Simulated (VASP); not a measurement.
# Ag in VASP: further runs

Aim: see how the results for Ag move with the level of theory and the settings. Levels: HSE06, RPBE+D3(BJ). Tasks: single point, relaxation of the atoms.

Everything below comes from runs of VASP 6.6.1. Logs are shortened: lines on timing, memory, paths and dates and some standing lists are left out, and cuts for length are marked.

## 1. The cell of the first run

Symmetry: P6_3/mmc, No. 194, hexagonal system. The conventional cell has a = 2.949 Å, b = 2.949 Å, c = 4.822 Å, α = 90.00°, β = 90.00°, γ = 120.00°. Within 3.9 Å of Ag (site symmetry -6m2) lie 12 Ag at 2.95 Å.

This isn't the form of Ag at room conditions, which is fcc.

## 2. Single point, HSE06

POSCAR reads:

```
Ag
1.0
    2.9494045390      0.0000000000      0.0000000000
   -1.4747022695      2.5542592568      0.0000000000
    0.0000000000      0.0000000000      4.8217227788
Ag
2
Direct
    0.6666666667      0.3333333333      0.7500000000
    0.3333333333      0.6666666667      0.2500000000
```

INCAR.step1 reads:

```
PREC = Accurate
ENCUT = 520
EDIFF = 1E-5
ISMEAR = -1
SIGMA = 0.05
LREAL = False
LASPH = True
NELM = 60
ALGO = Normal
ISIF = 2
LWAVE = True
LCHARG = False
GGA = PE
NBANDS = 18
```

INCAR.step2 reads:

```
PREC = Accurate
ENCUT = 520
EDIFF = 1E-7
ISMEAR = -1
SIGMA = 0.05
LREAL = False
LASPH = True
NELM = 60
ALGO = Normal
ISIF = 2
LWAVE = False
LCHARG = False
GGA = PE
LHFCALC = True
HFSCREEN = 0.2079
PRECFOCK = Normal
ISTART = 1
NBANDS = 18
```

KPOINTS reads:

```
Automatic mesh
0
Gamma
  6 6 4
```

Potentials or basis: VASP PAW PBE potentials, release 64 (Ag).

Command:

```sh
cat potpaw_PBE.64/Ag/POTCAR > POTCAR
cp INCAR.step1 INCAR
mpirun -np 1 vasp_std > vasp.out
cp INCAR.step2 INCAR
mpirun -np 1 vasp_std > vasp.out
```

OUTCAR:

```text
PREC = Accurate
   ENCUT = 520
   EDIFF = 1E-7
   ISMEAR = -1
   LREAL = False
   LASPH = True
   NELM = 60
   ISIF = 2
   GGA = PE
   LHFCALC = True
   HFSCREEN = 0.2079
   PRECFOCK = Normal
   ISTART = 1

 ion  position               nearest neighbor table
   1  0.667  0.333  0.750-   2 2.95   2 2.95   2 2.95   2 2.95   2 2.95   2 2.95
   2  0.333  0.667  0.250-   1 2.95   1 2.95   1 2.95   1 2.95   1 2.95   1 2.95

  LATTYP: Found a hexagonal cell.
 ALAT       =     2.9494045390
 C/A-ratio  =     1.6348122867

  Lattice vectors:

 A1 = (   2.9494045390,   0.0000000000,   0.0000000000)
 A2 = (  -1.4747022695,   2.5542592568,   0.0000000000)
 A3 = (   0.0000000000,   0.0000000000,   4.8217227788)

Analysis of symmetry for initial positions (statically):
=====================================================================
 Subroutine PRICEL returns:
 Original cell was already a primitive cell.

 Routine SETGRP: Setting up the symmetry group for a
 hexagonal supercell.

 Subroutine GETGRP returns: Found 24 space group operations
 (whereof 12 operations were pure point group operations)
 out of a pool of 24 trial point group operations.

The static configuration has the point symmetry D_3d.
 The point group associated with its full space group is D_6h.

Analysis of symmetry for dynamics (positions and initial velocities):
=====================================================================
 Subroutine PRICEL returns:
 Original cell was already a primitive cell.

 Routine SETGRP: Setting up the symmetry group for a
 hexagonal supercell.

 Subroutine GETGRP returns: Found 24 space group operations
 (whereof 12 operations were pure point group operations)
 out of a pool of 24 trial point group operations.

The dynamic configuration has the point symmetry D_3d.
 The point group associated with its full space group is D_6h.

 Subroutine INISYM returns: Found 24 space group operations
 (whereof 12 operations are pure point group operations),
 and found     1 'primitive' translations

----------------------------------------------------------------------------------------

                                     Primitive cell

  volume of cell :      36.3247

  direct lattice vectors                    reciprocal lattice vectors
     2.949404539  0.000000000  0.000000000     0.339051489  0.195751468  0.000000000
    -1.474702270  2.554259257  0.000000000     0.000000000  0.391502937  0.000000000
     0.000000000  0.000000000  4.821722779     0.000000000  0.000000000  0.207394752

  length of vectors
     2.949404539  2.949404539  4.821722779     0.391502937  0.391502937  0.207394752

  position of ions in fractional coordinates (direct lattice)
     0.666666667  0.333333333  0.750000000
     0.333333333  0.666666667  0.250000000

  ion indices of the primitive-cell ions
   primitive index   ion index
                 1           1
                 2           2

----------------------------------------------------------------------------------------

 KPOINTS: Automatic mesh

Automatic generation of k-mesh.
 Grid dimensions read from file:
 generate k-points for:    6    6    4

 Generating k-lattice:

  Cartesian coordinates                     Fractional coordinates (reciprocal lattice)
     0.056508581  0.032625245  0.000000000     0.166666667 -0.000000000  0.000000000
     0.000000000  0.065250489  0.000000000     0.000000000  0.166666667  0.000000000
     0.000000000  0.000000000  0.051848688     0.000000000  0.000000000  0.250000000

  Length of vectors
     0.065250489  0.065250489  0.051848688

  Shift w.r.t. Gamma in fractional coordinates (k-lattice)
     0.000000000  0.000000000  0.000000000

 Subroutine IBZKPT returns following result:
 ===========================================

 Found     21 irreducible k-points:

 Following reciprocal coordinates:
            Coordinates               Weight
  0.000000  0.000000  0.000000      1.000000
  0.166667  0.000000  0.000000      6.000000
  0.333333 -0.000000  0.000000      6.000000
  0.500000 -0.000000  0.000000      3.000000
  0.166667  0.166667  0.000000      6.000000
  0.333333  0.166667  0.000000     12.000000
[... 13 lines left out ...]
  0.333333  0.166667  0.500000     12.000000
  0.333333  0.333333  0.500000      2.000000
   k-points           NKPTS =     21   k-points in BZ     NKDIM =    144   number of bands    NBANDS=     18
   number of dos      NEDOS =    301   number of ions     NIONS =      2
   total plane-waves  NPLWV =  20736
   dimension x,y,z NGX =    24 NGY =   24 NGZ =   36
   dimension x,y,z NGXF=    48 NGYF=   48 NGZF=   72
   ions per type =               2
   NGX,Y,Z   is equivalent  to a cutoff of  13.53, 13.53, 12.41 a.u.
   NGXF,Y,Z  is equivalent  to a cutoff of  27.06, 27.06, 24.82 a.u.
 SYSTEM =  unknown system
   PREC   = accura    normal or accurate (medium, high low for compatibility)
   ISTART =      1    job   : 0-new  1-cont  2-samecut
   ICHARG =      0    charge: 1-file 2-atom 10-const
   ISPIN  =      1    spin polarized calculation?
   LNONCOLLINEAR =      F non collinear calculations
   LSORBIT =      F    spin-orbit coupling
   LASPH  =      T    aspherical Exc in radial PAW
   ENCUT  =  520.0 eV  38.22 Ry    6.18 a.u.   5.48  5.48  8.97*2*pi/ulx,y,z
   NELM   =     60;   NELMIN=  2; NELMDL=  0     # of ELM steps
   EDIFF  = 0.1E-06   stopping-criterion for ELM
   LREAL  =      F    real-space projection
   EDIFFG = 0.1E-05   stopping-criterion for IOM
   NSW    =      0    number of steps for IOM
   IBRION =     -1    ionic relax: 0-MD 1-quasi-New 2-CG
   NFREE  =      0    steps in history (QN), initial steepest desc. (CG)
   ISIF   =      2    stress and relaxation
   ISYM   =      3    0-nonsym 1-usesym 2-fastsym
   POTIM  = 0.5000    time-step for ionic-motion
   TEBEG  =    0.0;   TEEND  =   0.0 temperature during run
   PSTRESS=    0.0 pullay stress
   NELECT =      22.0000    total number of electrons
   NUPDOWN=      -1.0000    fix difference up-down
   EMIN   =  10.00;   EMAX   =-10.00  energy-range for DOS
   EFERMI =   0.00;   METHOD = LEGACY
   ISMEAR =    -1;   SIGMA  =   0.05  broadening in eV -4-tet -1-fermi 0-gaus
   EFERMI_NEDOS =   21; number of points for ismear=-14 and -15
   IALGO  =     38    algorithm
   IMIX   =      1    mixing-type and parameters
     AMIX     =   0.40;   BMIX     =  1.00
     AMIX_MAG =   1.60;   BMIX_MAG =  1.00
  volume/ion in A,a.u.               =      18.16       122.57
  Fermi-wavevector in a.u.,A,eV,Ry     =   1.385102  2.617464 26.102894  1.918509
  Thomas-Fermi vector in A             =   2.509544
   LORBIT       =      0    0 simple, 1 ext, 2 COOP (PROOUT), +10 PAW based schemes
   GGA     = PE    functional components
   LHFCALC =     T    Hartree Fock is set to
   PRECFOCK=normal    Normal, Fast or Accurate (Low or Medium for compatibility)
   ENCUT4O =  -1.0   cutoff for four orbital integrals eV
   NKREDX  =     1    reduce k-point grid by
   NKREDY  =     1    reduce k-point grid by
   NKREDZ  =     1    reduce k-point grid by
   AEXX    =    0.2500 exact exchange contribution
   HFSCREEN=    0.2079 screening length (either q_TF or 0.3 A-1)
   HFSCREENC=   0.2079 screening length for correlation (either q_TF or 0.3 A-1)
   ENCUTFOCK=  -1.0 apply spherical cutoff to Coloumb kernel
   IVDW    =     0    specifies the selected vdW correction
   LEPSILON=     F    determine dielectric tensor
   LRPA    =     F    only Hartree local field effects (RPA)
 non-spin polarized calculation
  energy-cutoff  :      520.00
  volume of cell :       36.32
 maximum number of plane-waves:      1008
 NGX is ok and might be reduce to    24

 number of electron      21.9999999 magnetization

 Free energy of the ion-electron system (eV)
  ---------------------------------------------------
  ext. energy  EPLUGINS =         0.00000000
  ---------------------------------------------------
  free energy    TOTEN  =        -5.65403188 eV

  energy without entropy =       -5.64942789  energy(sigma->0) =       -5.65172989

 E-fermi :   7.2290     XC(G=0):  -9.6603

 val. band max:        7.2094293928   @ k =   0.0000   0.0000   0.0000
 cond. band min:       7.5237439628   @ k =   0.5000  -0.0000   0.0000
 fundamental gap:      0.3143145700
 Fermi energy:         7.2290110229

 k-point     1 :       0.0000    0.0000    0.0000
  band No.  band energies     occupation
      1      -0.7402      2.00000
      2       0.1399      2.00000
      3       1.5274      2.00000
      4       1.6294      2.00000
      5       1.6294      2.00000
      6       1.8457      2.00000
[... 10 lines left out ...]
     17      26.2465      0.00000
     18      26.2465      0.00000

 k-point     2 :       0.1667    0.0000    0.0000
  band No.  band energies     occupation
      1       0.0205      2.00000
      2       0.4685      2.00000
      3       1.3079      2.00000
      4       1.7182      2.00000
      5       1.7732      2.00000
      6       1.9821      2.00000
[... 10 lines left out ...]
     17      25.6216      0.00000
     18      26.2293      0.00000

 k-point     3 :       0.3333   -0.0000    0.0000
  band No.  band energies     occupation
      1       0.3221      2.00000
      2       0.6590      2.00000
      3       0.8375      2.00000
      4       1.6678      2.00000
      5       1.8511      2.00000
      6       2.0449      2.00000
[... 10 lines left out ...]
     17      21.4271      0.00000
     18      24.9031      0.00000

 k-point     4 :       0.5000   -0.0000    0.0000
  band No.  band energies     occupation
      1       0.1019      2.00000
      2       0.4504      2.00000
      3       0.5450      2.00000
      4       1.5299      2.00000
      5       1.8987      2.00000
      6       2.0903      2.00000
[... 312 lines left out ...]
      4       1.4355      2.00000
      5       1.5741      2.00000
      6       1.5741      2.00000
[... 10 lines left out ...]
     17      20.7640      0.00000
     18      20.7640      0.00000

 k-point    20 :       0.3333    0.1667    0.5000
  band No.  band energies     occupation
      1       0.5342      2.00000
      2       0.5342      2.00000
      3       1.0615      2.00000
      4       1.0615      2.00000
      5       2.0368      2.00000
      6       2.0368      2.00000
[... 10 lines left out ...]
     17      22.4988      0.00000
     18      22.4988      0.00000

 k-point    21 :       0.3333    0.3333    0.5000
  band No.  band energies     occupation
      1       0.8174      2.00000
      2       0.8174      2.00000
      3       1.2554      2.00000
      4       1.2554      2.00000
      5       1.7962      2.00000
      6       1.7962      2.00000
[... 10 lines left out ...]
     17      24.6177      0.00000
     18      24.6177      0.00000

------------------------ aborting loop because EDIFF is reached ----------------------------------------

  FORCE on cell =-STRESS in cart. coord.  units (eV):
  Direction    XX          YY          ZZ          XY          YZ          ZX
  --------------------------------------------------------------------------------------
  -------------------------------------------------------------------------------------
  Total        0.0066905      0.0066905     -0.7573004      0.0000000      0.0000000      0.0000000
  in kB        0.2951010      0.2951010    -33.4023661      0.0000000      0.0000000      0.0000000
  external PRESSURE =     -10.9373881 kB  Pullay stress =       0.0000000 kB

 VOLUME and BASIS-vectors are now :
 -----------------------------------------------------------------------------
  energy-cutoff  :      520.00
  volume of cell :       36.32
      direct lattice vectors                 reciprocal lattice vectors
     2.949404539  0.000000000  0.000000000     0.339051489  0.195751468  0.000000000
    -1.474702270  2.554259257  0.000000000     0.000000000  0.391502937  0.000000000
     0.000000000  0.000000000  4.821722779     0.000000000  0.000000000  0.207394752

 POSITION                                       TOTAL-FORCE (eV/Angst)
 -----------------------------------------------------------------------------------
      1.47470      0.85142      3.61629        -0.000000     -0.000000     -0.000000
     -0.00000      1.70284      1.20543         0.000000      0.000000      0.000000
 -----------------------------------------------------------------------------------
    total drift:                                0.000000     -0.000000      0.000000

  FREE ENERGIE OF THE ION-ELECTRON SYSTEM (eV)
  ---------------------------------------------------
  free  energy   TOTEN  =        -5.6540318818 eV

  energy  without entropy=       -5.6494278931  energy(sigma->0) =       -5.65172989
```

It took 1.8 h on 1 thread of AMD EPYC 7R43 (Zen 3), shared host; peak memory 0.24 GiB.

What came out:

```yaml
Free_energy: -5.6540 eV
Pressure: -1.1 GPa
Band_gap_on_the_k_mesh: zero (bands 11 and 12 overlap by 8.96 eV)
```

Stress tensor (GPa, compression positive):
```
 0.03  0.00  0.00
 0.00  0.03  0.00
 0.00  0.00 -3.34
```

Caveat: the k points lie up to 0.41 Å⁻¹ apart, too coarse for converged energies and pressures of a metal; the PAW data sets were made with another functional, which shifts forces and pressure a little.

## 3. Relaxation of the atoms, RPBE+D3(BJ) (atoms moved at random)

INCAR reads:

```
SYSTEM = Ag
PREC = Accurate ; ENCUT = 520
EDIFF = 1E-6 ; ISMEAR = 1
SIGMA = 0.1 ; LREAL = .FALSE.
LASPH = .TRUE. ; NELM = 100
ALGO = Normal ; ISIF = 2
LWAVE = .FALSE. ; LCHARG = .FALSE.
GGA = RP ; IVDW = 12
IBRION = 2 ; NSW = 80
EDIFFG = -0.01 ; KPAR = 4
```

KPOINTS reads:

```
regular mesh
0
G
  10 10 6
  0 0 0
```

POSCAR reads:

```
Ag
1.0
    2.9300000000      0.0000000000      0.0000000000
   -1.4650000000      2.5374544331      0.0000000000
    0.0000000000      0.0000000000      4.7900000000
Ag
2
Direct
    0.6672780000      0.3390725000      0.7482700000
    0.3327220000      0.6609275000      0.2517300000
```

Potentials or basis: VASP PAW PBE potentials, release 64 (Ag).

Command:

```sh
cat potpaw_PBE.64/Ag/POTCAR > POTCAR
mpirun -np 4 vasp_std > vasp.out
```

OUTCAR:

```text
SYSTEM = Ag
   PREC = Accurate
   ENCUT = 520
   EDIFF = 1E-6
   ISMEAR = 1
   LREAL = .FALSE.
   LASPH = .TRUE.
   NELM = 100
   ISIF = 2
   GGA = RP
   IVDW = 12
   IBRION = 2
   NSW = 80
   EDIFFG = -0.01
 IVDW          = 12

 ion  position               nearest neighbor table
   1  0.667  0.339  0.748-   2 2.90   2 2.92   2 2.93   2 2.94   2 2.94   2 2.96
   2  0.333  0.661  0.252-   1 2.90   1 2.92   1 2.93   1 2.94   1 2.94   1 2.96

  LATTYP: Found a hexagonal cell.
 ALAT       =     2.9300000000
 C/A-ratio  =     1.6348122867

  Lattice vectors:

 A1 = (   2.9300000000,   0.0000000000,   0.0000000000)
 A2 = (  -1.4650000000,   2.5374544331,   0.0000000000)
 A3 = (   0.0000000000,   0.0000000000,   4.7900000000)

Analysis of symmetry for initial positions (statically):
=====================================================================
 Subroutine PRICEL returns:
 Original cell was already a primitive cell.

 Routine SETGRP: Setting up the symmetry group for a
 hexagonal supercell.

 Subroutine GETGRP returns: Found  2 space group operations
 (whereof  2 operations were pure point group operations)
 out of a pool of 24 trial point group operations.

The static configuration has the point symmetry S_2 .

[... 157 lines left out ...]
  ---------------------------------------------------
  ext. energy  EPLUGINS =         0.00000000
  ---------------------------------------------------
  free energy    TOTEN  =        -4.36085442 eV

  energy without entropy =       -4.36001423  energy(sigma->0) =       -4.36057436

------------------------ aborting loop because EDIFF is reached ----------------------------------------

 Edisp (eV)   -5.60025

 E8    (eV) :    -3.6471
[... 231 lines left out ...]
--------------------------------------- Ionic step        7  -------------------------------------------

 number of electron      22.0000005 magnetization

 Free energy of the ion-electron system (eV)
  ---------------------------------------------------
  ext. energy  EPLUGINS =         0.00000000
  ---------------------------------------------------
  free energy    TOTEN  =        -4.36206684 eV

  energy without entropy =       -4.36125706  energy(sigma->0) =       -4.36179691

 E-fermi :   8.0234     XC(G=0): -11.8134

 val. band max:        7.7915399537   @ k =   0.3000   0.0000   0.3333
 cond. band min:       8.0303260089   @ k =  -0.3000  -0.2000   0.3333
 fundamental gap:      0.2387860552
 Fermi energy:         8.0233731442

 k-point     1 :       0.0000    0.0000    0.0000
  band No.  band energies     occupation
      1       0.5657      2.00000
      2       1.8517      2.00000
      3       3.3104      2.00000
      4       3.4046      2.00000
      5       3.4050      2.00000
      6       3.6228      2.00000
      7       3.6234      2.00000
      8       3.9453      2.00000
      9       3.9475      2.00000
     10       4.8779      2.00000
     11       4.8801      2.00000
     12       7.7187      2.00014
     13      11.3634      0.00000
     14      23.5010      0.00000
[... 401 lines left out ...]
      2       2.4038      2.00000
      3       2.9812      2.00000
      4       2.9909      2.00000
      5       3.4730      2.00000
      6       3.4837      2.00000
      7       3.9684      2.00000
      8       3.9795      2.00000
      9       4.3110      2.00000
     10       4.6695      2.00000
     11       4.9716      2.00000
     12      11.1382      0.00000
     13      12.0183      0.00000
     14      17.1567      0.00000
     15      19.2091      0.00000

 [... further k-points ...]

------------------------ aborting loop because EDIFF is reached ----------------------------------------

 Edisp (eV)   -5.60041

 E8    (eV) :    -3.6473
[... 25 lines left out ...]
  FREE ENERGIE OF THE ION-ELECTRON SYSTEM (eV)
  ---------------------------------------------------
  free  energy   TOTEN  =        -9.9624749241 eV

  energy  without entropy=       -9.9616651428  energy(sigma->0) =       -9.96220500

 reached required accuracy - stopping structural energy minimisation
```

CONTCAR:

```text
Ag
   1.00000000000000
     2.9300000000000002    0.0000000000000000    0.0000000000000000
    -1.4650000000000001    2.5374544331000002    0.0000000000000000
     0.0000000000000000    0.0000000000000000    4.7900000000000000
  Ag
     2
Direct
     0.6668463523323204    0.3333448771630628    0.7499802363803890
     0.3331536476676796    0.6666551228369373    0.2500197636196110

  0.00000000E+00  0.00000000E+00  0.00000000E+00
  0.00000000E+00  0.00000000E+00  0.00000000E+00
```

It took 1.8 min on 4 MPI ranks of Oxide Virtual Turin-like, shared host; peak memory 0.25 GiB.

Results:

```
Free energy                : -9.9625 eV
Energy gained by relaxing  : 0.7 meV/atom
Ionic steps                : 7
Pressure after relaxing    : -28.0 GPa
Band gap on the k mesh     : zero (bands 11 and 12 overlap by 6.46 eV)
Dispersion energy per atom : -2.800 eV
```

The path:
```tsv
step	energy change (eV)	largest force (eV/Å)	pressure (GPa)
1	0.0000	0.0980	-28.02
2	-0.0007	0.0547	-28.03
3	-0.0010	0.0314	-28.04
4	-0.0011	0.0278	-28.04
5	-0.0013	0.0116	-28.04
6	-0.0012	0.0205	-28.04
7	-0.0014	0.0017	-28.04
```

Final structure:
```xyz
2
Lattice="2.9300 0.0000 0.0000 -1.4650 2.5375 0.0000 0.0000 0.0000 4.7900" Properties=species:S:1:pos:R:3 pbc="T T T"
Ag    1.4655    0.8458    3.5924
Ag   -0.0005    1.6916    1.1976
```

Levels at points of the mesh, in eV from the Fermi level:
```
           k point  band 8  band 9  band 10  band 11  band 12  band 13  band 14  band 15
(0.00, 0.00, 0.00)   -4.08   -4.08    -3.15    -3.14    -0.30     3.34    15.48    17.35
(0.50, 0.00, 0.00)   -3.02   -2.97    -2.89     0.10     1.44     6.71     6.96     9.03
(0.00, 0.50, 0.00)   -3.02   -2.97    -2.89     0.10     1.44     6.70     6.95     9.03
(0.50, 0.50, 0.00)   -3.02   -2.97    -2.89     0.10     1.44     6.70     6.95     9.03
(0.00, 0.00, 0.50)   -4.42   -3.44    -3.43    -3.43    -3.43    10.79    10.79    15.84
(0.50, 0.00, 0.50)   -3.18   -2.94    -2.94     0.80     0.80     4.34     4.34    13.29
(0.00, 0.50, 0.50)   -3.18   -2.94    -2.94     0.80     0.80     4.34     4.34    13.29
(0.50, 0.50, 0.50)   -3.18   -2.94    -2.94     0.80     0.80     4.34     4.34    13.29
```

Caveat: the cell differs from its parent crystal (atoms moved at random); the dispersion term is far too large for a dense solid, which distorts pressure and volume; the PAW data sets were made with another functional, which shifts forces and pressure a little.

The gap in the log of VASP goes by the Fermi energy; the results here count the filled bands.